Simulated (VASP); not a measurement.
A run of VASP 6.6.1 is set up as follows.

INCAR

```
  PREC = Accurate
  ENCUT = 500
  EDIFF = 1E-6
  ISMEAR = 0
  SIGMA = 0.03
  LREAL = False
  LASPH = True
  NELM = 200
  ALGO = Normal
  ISIF = 2
  LWAVE = False
  LCHARG = False
  MAGMOM = 0 0 0 0 0 0
  LORBIT = 11
  LSORBIT = True
  GGA_COMPAT = False
  LORBMOM = True
  GGA = PE
  NBANDS = 32
```

KPOINTS

```
Automatic mesh
0
Gamma
  10 10 10
```

POSCAR

```
SnTe
1.0
    0.0000000000      3.1600000000      3.1600000000
    3.1600000000      0.0000000000      3.1600000000
    3.1600000000      3.1600000000      0.0000000000
Sn Te
1 1
Direct
    0.0000000000      0.0000000000      0.0000000000
    0.5000000000      0.5000000000      0.5000000000
```

Potentials or basis: VASP PAW PBE potentials, release 64 (Sn_d, Te).

The run is started by

```console
$ cat potpaw_PBE.64/Sn_d/POTCAR potpaw_PBE.64/Te/POTCAR > POTCAR
$ mpirun -np 1 vasp_ncl > vasp.out
```

Estimate the net moment.

0.00 μB per cell.

Estimate the pressure.

1.9 GPa.

Moments on the atoms (μB; x, y, z):
```
Sn  0.00 0.00 0.00
Te  0.00 0.00 0.00
```

Cost: the PBE single point with spin-orbit coupling behind this (2 atoms in its input) needed 4.8 min of wall time on one MPI rank of AMD EPYC 9755. The host was shared with other jobs.
